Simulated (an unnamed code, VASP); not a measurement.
## One calculation of KCl, two programs

POSCAR

```
KCl
1.0
    0.0000000000      3.2192220000      3.1561000000
    3.1561000000      0.0000000000      3.1561000000
    3.1561000000      3.2192220000      0.0000000000
K Cl
1 1
Direct
    0.0000000000      0.0000000000      0.0000000000
    0.5000000000      0.5000000000      0.5000000000
```

File INCAR.step1:

```
ALGO = Normal
EDIFF = 1E-4
ENCUT = 520
GGA = PE
ISMEAR = 0
LASPH = True
LCHARG = False
LREAL = False
LWAVE = True
NBANDS = 15
NELM = 60
PREC = Accurate
SIGMA = 0.05
```

File INCAR.step2:

```
ALGO = Normal
EDIFF = 1E-7
ENCUT = 520
ISIF = 2
ISMEAR = 0
ISTART = 1
LASPH = True
LCHARG = False
LMIXTAU = True
LREAL = False
LWAVE = False
METAGGA = R2SCAN
NBANDS = 15
NELM = 60
PREC = Accurate
SIGMA = 0.05
```

Contents of KPOINTS:

```
k-points
0
Gamma
  6 6 6
```

Input for the unnamed code:

```yaml
crystal:
  lattice:
    - [0.0, 3.219222, 3.1561]
    - [3.1561, 0.0, 3.1561]
    - [3.1561, 3.219222, 0.0]
  atoms:
    - { symbol: K, position: [0.0, 0.0, 0.0] }
    - { symbol: Cl, position: [0.5, 0.5, 0.5] }
basis:
  ecutwfc: 500
kpoints:
  mp_grid: { grid: [6, 6, 6] }
hamiltonian:
  xc: r2scan
scf:
  occupations: { method: gaussian, width: 0.05 }
output:
  forces: true
  stress: true
  eigenvalues: true
```

Change from the starting cell: strain +0.0200 x Voigt [0, 1, 0, 0, 0, 0], atoms carried along.

Alike in both runs: task single point; functional r2SCAN; k mesh 6 × 6 × 6; occupations gaussian, width 0.05 eV; no spin polarisation.

|  | VASP | unnamed code |
| --- | --- | --- |
| version | VASP 6.6.1 | unnamed code |
| potentials or method | VASP PAW PBE potentials, release 64 (K_sv, Cl) | scalar-relativistic, plane waves, PAW |
| plane-wave cutoff (eV) | 520 | 500 |
| valence electrons in the cell | 16 | 16 |

|  | VASP | unnamed code | unnamed code less VASP |
| --- | --- | --- | --- |
| gap on the k mesh at the Fermi level (eV) | 5.72 | 5.72 | -0.004 |
| least direct gap on the mesh (eV) | 5.72 | 5.72 | -0.004 |
| pressure (GPa) | -0.5 | -0.5 | +0.03 |
| traceless stress, the component that is largest in VASP (GPa) | -0.44 | -0.43 | +0.006 |

VASP's potentials were made for PBE, not for r2SCAN.

Run times:

|  | unnamed code | VASP |
| --- | --- | --- |
| wall time | 8 s | not given |
| run on | 1 thread | 1 core |
| processor | Arm Neoverse N1 | Intel Xeon 6975P-C (Granite Rapids) |
| launch command | `dft run input.yaml --threads 1 --pin off --max-ram 2560MiB --backend cpu --events-out ev --progress --plain --runs-dir out` | `mpirun -np 1 vasp_std > vasp.out` |

Each run was timed once on a host shared with other jobs, which can slow it. A time includes anything else that the run computed. The unnamed code was a development build. These times show the scale of the cost.
